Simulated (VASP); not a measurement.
# VN2 (I4/mcm) in VASP: notebook

Aim: see how the results for VN2 move with the level of theory and the settings. Levels: LDA, PBEsol, PBE, r2SCAN. Tasks: single point.

Program: VASP 6.6.1. These are calculated values, not measurements. Logs are shortened: lines on timing, memory, paths and dates and some standing lists are left out, and cuts for length are marked.

## Step 1: The cell of the first run

It takes space group I4/mcm (No. 140, tetragonal). The conventional cell has a = 4.229 Å, b = 4.229 Å, c = 4.869 Å, α = 90.00°, β = 90.00°, γ = 90.00°. Within 3.0 Å of V (site symmetry 422) lie 16 N at 2.09 to 2.91 Å and 6 V at 2.43 to 2.99 Å. N (site symmetry m2m) has 1 N at 1.36 Å within 1.8 Å.

## Step 2: Single point, LDA

Contents of INCAR:

```
SYSTEM = VN2
  PREC = Accurate
  ENCUT = 520
  EDIFF = 1E-7
  ISMEAR = 0
  SIGMA = 0.1
  LREAL = .FALSE.
  LASPH = .TRUE.
  NELM = 80
  ALGO = Normal
  ISIF = 2
  LWAVE = .FALSE.
  LCHARG = .FALSE.
  NBANDS = 32
```

Contents of KPOINTS:

```
Automatic mesh
0
G
  12 12 12
  0 0 0
```

Contents of POSCAR:

```
VN2
1.0
   -2.1142580568      2.1142580568      2.4346497626
    2.1142580568     -2.1142580568      2.4346497626
    2.1142580568      2.1142580568     -2.4346497626
V N
2 4
Direct
    0.2500000000      0.2500000000      0.0000000000
    0.7500000000      0.7500000000      0.0000000000
    0.1140706510      0.6140706510      0.7281413020
    0.6140706510      0.8859293490      0.5000000000
    0.8859293490      0.3859293490      0.2718586980
    0.3859293490      0.1140706510      0.5000000000
```

Potentials or basis: VASP PAW LDA potentials, release 64 (V_sv, N).

The run is started by

```
cat potpaw_LDA.64/V_sv/POTCAR potpaw_LDA.64/N/POTCAR > POTCAR
mpirun -np 1 vasp_std > vasp.out
```

OUTCAR:

```text
SYSTEM = VN2
   PREC = Accurate
   ENCUT = 520
   EDIFF = 1E-7
   ISMEAR = 0
   LREAL = .FALSE.
   LASPH = .TRUE.
   NELM = 80
   ISIF = 2

 ion  position               nearest neighbor table
   1  0.250  0.250  0.000-   5 2.09   4 2.09   3 2.09   5 2.09   6 2.09   6 2.09   3 2.09   4 2.09
                             2 2.43   2 2.43
   2  0.750  0.750  0.000-   6 2.09   5 2.09   3 2.09   4 2.09   5 2.09   4 2.09   6 2.09   3 2.09
                             1 2.43   1 2.43
   3  0.114  0.614  0.728-   5 1.36   1 2.09   1 2.09   2 2.09   2 2.09
   4  0.614  0.886  0.500-   6 1.36   2 2.09   1 2.09   2 2.09   1 2.09
   5  0.886  0.386  0.272-   3 1.36   2 2.09   1 2.09   2 2.09   1 2.09
   6  0.386  0.114  0.500-   4 1.36   1 2.09   2 2.09   1 2.09   2 2.09

  LATTYP: Found a body centered tetragonal cell.
 ALAT       =     4.2285161136
 C/A-ratio  =     1.1515385999

  Lattice vectors:

 A1 = (  -2.1142580568,   2.1142580568,   2.4346497626)
 A2 = (   2.1142580568,  -2.1142580568,   2.4346497626)
 A3 = (   2.1142580568,   2.1142580568,  -2.4346497626)

Analysis of symmetry for initial positions (statically):
=====================================================================
 Subroutine PRICEL returns:
 Original cell was already a primitive cell.

 Routine SETGRP: Setting up the symmetry group for a
 body centered tetragonal supercell.

 Subroutine GETGRP returns: Found 16 space group operations
 (whereof  8 operations were pure point group operations)
 out of a pool of 16 trial point group operations.

The static configuration has the point symmetry C_4h.
 The point group associated with its full space group is D_4h.

Analysis of symmetry for dynamics (positions and initial velocities):
=====================================================================
 Subroutine PRICEL returns:
 Original cell was already a primitive cell.

 Routine SETGRP: Setting up the symmetry group for a
 body centered tetragonal supercell.

 Subroutine GETGRP returns: Found 16 space group operations
 (whereof  8 operations were pure point group operations)
 out of a pool of 16 trial point group operations.

The dynamic configuration has the point symmetry C_4h.
 The point group associated with its full space group is D_4h.

 Subroutine INISYM returns: Found 16 space group operations
 (whereof  8 operations are pure point group operations),
 and found     1 'primitive' translations

----------------------------------------------------------------------------------------

                                     Primitive cell

  volume of cell :      43.5324

  direct lattice vectors                    reciprocal lattice vectors
    -2.114258057  2.114258057  2.434649763     0.000000000  0.236489580  0.205368348
     2.114258057 -2.114258057  2.434649763     0.236489580  0.000000000  0.205368348
     2.114258057  2.114258057 -2.434649763     0.236489580  0.236489580  0.000000000

  length of vectors
     3.855864848  3.855864848  3.855864848     0.313214750  0.313214750  0.334446771

  position of ions in fractional coordinates (direct lattice)
     0.250000000  0.250000000  0.000000000
     0.750000000  0.750000000  0.000000000
     0.114070651  0.614070651  0.728141302
     0.614070651  0.885929349  0.500000000
     0.885929349  0.385929349  0.271858698
     0.385929349  0.114070651  0.500000000

  ion indices of the primitive-cell ions
   primitive index   ion index
                 1           1
                 2           2
                 3           3
                 4           4
                 5           5
                 6           6

----------------------------------------------------------------------------------------

 KPOINTS: Automatic mesh

Automatic generation of k-mesh.
 Grid dimensions read from file:
 generate k-points for:   12   12   12

 Generating k-lattice:

  Cartesian coordinates                     Fractional coordinates (reciprocal lattice)
     0.000000000  0.019707465  0.017114029     0.083333333 -0.000000000  0.000000000
     0.019707465  0.000000000  0.017114029    -0.000000000  0.083333333  0.000000000
     0.019707465  0.019707465  0.000000000     0.000000000  0.000000000  0.083333333

  Length of vectors
     0.026101229  0.026101229  0.027870564

  Shift w.r.t. Gamma in fractional coordinates (k-lattice)
     0.000000000  0.000000000  0.000000000

 Subroutine IBZKPT returns following result:
 ===========================================

 Found    163 irreducible k-points:

 Following reciprocal coordinates:
            Coordinates               Weight
  0.000000  0.000000  0.000000      1.000000
  0.083333  0.000000 -0.000000      8.000000
  0.166667 -0.000000  0.000000      8.000000
  0.250000 -0.000000  0.000000      8.000000
  0.333333 -0.000000  0.000000      8.000000
  0.416667 -0.000000  0.000000      8.000000
[... 16 lines left out ...]
  0.500000  0.166667  0.000000     16.000000
 -0.416667  0.166667  0.000000     16.000000
 [... further k-points ...]
   k-points           NKPTS =    163   k-points in BZ     NKDIM =    163   number of bands    NBANDS=     32
   number of dos      NEDOS =    301   number of ions     NIONS =      6
   total plane-waves  NPLWV =  27000
   dimension x,y,z NGX =    30 NGY =   30 NGZ =   30
   dimension x,y,z NGXF=    60 NGYF=   60 NGZF=   60
   ions per type =               2   4
   NGX,Y,Z   is equivalent  to a cutoff of  12.93, 12.93, 12.93 a.u.
   NGXF,Y,Z  is equivalent  to a cutoff of  25.87, 25.87, 25.87 a.u.
 SYSTEM =  VN2
   PREC   = accura    normal or accurate (medium, high low for compatibility)
   ISTART =      0    job   : 0-new  1-cont  2-samecut
   ICHARG =      2    charge: 1-file 2-atom 10-const
   ISPIN  =      1    spin polarized calculation?
   LNONCOLLINEAR =      F non collinear calculations
   LSORBIT =      F    spin-orbit coupling
   LASPH  =      T    aspherical Exc in radial PAW
   ENCUT  =  520.0 eV  38.22 Ry    6.18 a.u.   7.17  7.17  7.17*2*pi/ulx,y,z
   NELM   =     80;   NELMIN=  2; NELMDL= -5     # of ELM steps
   EDIFF  = 0.1E-06   stopping-criterion for ELM
   LREAL  =      F    real-space projection
   EDIFFG = 0.1E-05   stopping-criterion for IOM
   NSW    =      0    number of steps for IOM
   IBRION =     -1    ionic relax: 0-MD 1-quasi-New 2-CG
   NFREE  =      0    steps in history (QN), initial steepest desc. (CG)
   ISIF   =      2    stress and relaxation
   ISYM   =      2    0-nonsym 1-usesym 2-fastsym
   POTIM  = 0.5000    time-step for ionic-motion
   TEBEG  =    0.0;   TEEND  =   0.0 temperature during run
   PSTRESS=    0.0 pullay stress
   NELECT =      46.0000    total number of electrons
   NUPDOWN=      -1.0000    fix difference up-down
   EMIN   =  10.00;   EMAX   =-10.00  energy-range for DOS
   EFERMI =   0.00;   METHOD = LEGACY
   ISMEAR =     0;   SIGMA  =   0.10  broadening in eV -4-tet -1-fermi 0-gaus
   EFERMI_NEDOS =   21; number of points for ismear=-14 and -15
   IALGO  =     38    algorithm
   IMIX   =      4    mixing-type and parameters
     AMIX     =   0.40;   BMIX     =  1.00
     AMIX_MAG =   1.60;   BMIX_MAG =  1.00
  volume/ion in A,a.u.               =       7.26        48.96
  Fermi-wavevector in a.u.,A,eV,Ry     =   1.667465  3.151051 37.830157  2.780438
  Thomas-Fermi vector in A             =   2.753482
   LORBIT       =      0    0 simple, 1 ext, 2 COOP (PROOUT), +10 PAW based schemes
   GGA     = CA    functional components
   LHFCALC =     F    Hartree Fock is set to
   AEXX    =    0.0000 exact exchange contribution
   IVDW    =     0    specifies the selected vdW correction
   LEPSILON=     F    determine dielectric tensor
   LRPA    =     F    only Hartree local field effects (RPA)
 non-spin polarized calculation
 Gauss-broadening in eV      SIGMA  =   0.10
  energy-cutoff  :      520.00
  volume of cell :       43.53
 maximum number of plane-waves:      1189
 NGX is ok and might be reduce to    30
   NGX = 15   NGY = 15   NGZ = 15

 number of electron      45.9999990 magnetization

 Free energy of the ion-electron system (eV)
  ---------------------------------------------------
  ext. energy  EPLUGINS =         0.00000000
  ---------------------------------------------------
  free energy    TOTEN  =       -60.01201037 eV

  energy without entropy =      -60.00045567  energy(sigma->0) =      -60.00623302

 E-fermi :  12.2066     XC(G=0): -14.3692

 val. band max:       12.2065270619   @ k =  -0.4167   0.3333  -0.0000
 cond. band min:      12.2076858479   @ k =  -0.3333   0.3333   0.0000
 fundamental gap:      0.0011587860
 Fermi energy:        12.2065594371

 k-point     1 :       0.0000    0.0000    0.0000
  band No.  band energies     occupation
      1     -52.6569      2.00000
      2     -52.4369      2.00000
      3     -27.2913      2.00000
      4     -26.9350      2.00000
      5     -26.9350      2.00000
      6     -26.9270      2.00000
[... 24 lines left out ...]
     31      14.6329      0.00000
     32      17.0052      0.00000

 k-point     2 :       0.0833    0.0000   -0.0000
  band No.  band energies     occupation
      1     -52.6531      2.00000
      2     -52.4406      2.00000
      3     -27.2748      2.00000
      4     -26.9360      2.00000
      5     -26.9356      2.00000
      6     -26.9288      2.00000
[... 24 lines left out ...]
     31      14.7969      0.00000
     32      16.8864      0.00000
[... 733 lines left out ...]
     31      15.2560      0.00000
     32      16.1865      0.00000

 k-point    24 :      -0.4167    0.1667    0.0000
  band No.  band energies     occupation
      1     -52.6145      2.00000
      2     -52.4774      2.00000
      3     -27.1685      2.00000
      4     -27.0535      2.00000
      5     -26.9557      2.00000
      6     -26.9243      2.00000
[... 24 lines left out ...]
     31      15.4164      0.00000
     32      16.1649      0.00000

 [... further k-points ...]

------------------------ aborting loop because EDIFF is reached ----------------------------------------

  FORCE on cell =-STRESS in cart. coord.  units (eV):
  Direction    XX          YY          ZZ          XY          YZ          ZX
  --------------------------------------------------------------------------------------
  -------------------------------------------------------------------------------------
  Total        0.5467428      0.5467428      0.3385020      0.0000000     -0.0000000      0.0000000
  in kB       20.1224645     20.1224645     12.4583155      0.0000000     -0.0000000      0.0000000
  external PRESSURE =      17.5677482 kB  Pullay stress =       0.0000000 kB

 VOLUME and BASIS-vectors are now :
 -----------------------------------------------------------------------------
  energy-cutoff  :      520.00
  volume of cell :       43.53
      direct lattice vectors                 reciprocal lattice vectors
    -2.114258057  2.114258057  2.434649763     0.000000000  0.236489580  0.205368348
     2.114258057 -2.114258057  2.434649763     0.236489580  0.000000000  0.205368348
     2.114258057  2.114258057 -2.434649763     0.236489580  0.236489580  0.000000000

 POSITION                                       TOTAL-FORCE (eV/Angst)
 -----------------------------------------------------------------------------------
      0.00000      0.00000      1.21732        -0.000000     -0.000000     -0.000000
      0.00000      0.00000      3.65197         0.000000     -0.000000     -0.000000
      2.59661      0.48235     -0.00000         0.110082      0.110082     -0.000000
      1.63191      0.48235      2.43465        -0.110082      0.110082      0.000000
     -0.48235      1.63191      2.43465        -0.110082     -0.110082      0.000000
      0.48235      1.63191      0.00000         0.110082     -0.110082      0.000000
 -----------------------------------------------------------------------------------
    total drift:                                0.000000     -0.000000      0.000000

  FREE ENERGIE OF THE ION-ELECTRON SYSTEM (eV)
  ---------------------------------------------------
  free  energy   TOTEN  =       -60.0120103707 eV

  energy  without entropy=      -60.0004556693  energy(sigma->0) =      -60.00623302
```

It took 2 min on 1 thread of Intel Xeon 6975P-C (Granite Rapids), shared host; peak memory 0.28 GiB.

What came out:

* Free energy: -60.0120 eV
* Pressure: 1.8 GPa
* Largest force: 0.156 eV/Å
* Band gap on the k mesh: zero (bands 23 and 24 overlap by 0.43 eV)

Forces on the atoms (eV/Å):
```
V    0.000  0.000  0.000
V    0.000  0.000  0.000
N    0.110  0.110  0.000
N   -0.110  0.110  0.000
N   -0.110 -0.110  0.000
N    0.110 -0.110  0.000
```

Caveat: the run has no spin polarisation.

## Step 3: Single point, PBEsol

This run uses another cell than the first one, of 7.43 Å³/atom.

Contents of INCAR:

```
PREC = Accurate ; ENCUT = 520
EDIFF = 1E-7 ; ISMEAR = 0
SIGMA = 0.1 ; LREAL = F
LASPH = T ; NELM = 100
ALGO = Normal ; ISIF = 2
LWAVE = F ; LCHARG = T
GGA = PS ; LELF = T
LVHAR = T ; NBANDS = 32
```

Contents of KPOINTS:

```
Automatic mesh
0
Gamma
  12 12 12
```

Contents of POSCAR:

```
VN2
1.0
   -2.1303193242      2.1303193242      2.4554273124
    2.1303193242     -2.1303193242      2.4554273124
    2.1303193242      2.1303193242     -2.4554273124
V N
2 4
Direct
    0.2500000000      0.2500000000      0.0000000000
    0.7500000000      0.7500000000      0.0000000000
    0.1142634432      0.6142634432      0.7285268865
    0.6142634432      0.8857365568      0.5000000000
    0.8857365568      0.3857365568      0.2714731135
    0.3857365568      0.1142634432      0.5000000000
```

Potentials or basis: VASP PAW PBE potentials, release 64 (V_sv, N).

The run is started by

```
cat potpaw_PBE.64/V_sv/POTCAR potpaw_PBE.64/N/POTCAR > POTCAR
mpirun -np 1 vasp_std > vasp.out
```

Run time: 2 min. Hardware: 1 thread of Intel Xeon 6975P-C (Granite Rapids), shared host; peak memory 0.3 GiB.

The run converged. Its results:

```
Free energy            : -56.9882 eV
Pressure               : 0.8 GPa
Largest force          : 0.085 eV/Å
Band gap on the k mesh : zero (bands 23 and 24 overlap by 0.41 eV)
```

Forces in eV/Å, atoms in the order of the input:
```
V    0.000  0.000  0.000
V    0.000  0.000  0.000
N    0.060  0.060  0.000
N   -0.060  0.060  0.000
N   -0.060 -0.060  0.000
N    0.060 -0.060  0.000
```

Stress tensor (GPa, compression positive):
```
1.01 0.00 0.00
0.00 1.01 0.00
0.00 0.00 0.50
```

Levels at points of the mesh, in eV from the Fermi level:
| k point | band 19 | band 20 | band 21 | band 22 | band 23 | band 24 | band 25 | band 26 | band 27 | band 28 |
| --- | --- | --- | --- | --- | --- | --- | --- | --- | --- | --- |
| (0.00, 0.00, 0.00) | -3.35 | -3.10 | -2.80 | -2.71 | -2.71 | 0.79 | 0.95 | 0.95 | 1.42 | 2.07 |
| (0.50, 0.00, 0.00) | -3.53 | -3.53 | -3.31 | -3.31 | 0.17 | 0.17 | 0.77 | 0.77 | 1.10 | 1.10 |
| (0.50, 0.50, 0.00) | -5.14 | -4.78 | -2.92 | -2.76 | -1.41 | 0.01 | 0.84 | 1.16 | 1.98 | 2.29 |
| (0.50, 0.50, 0.50) | -4.88 | -2.19 | -2.19 | -0.29 | -0.21 | -0.18 | -0.05 | 0.02 | 1.98 | 1.98 |

Caveat: the PAW data sets were made with another functional, which shifts forces and pressure a little; the run has no spin polarisation.

(Part 1 of 3 ends here.)
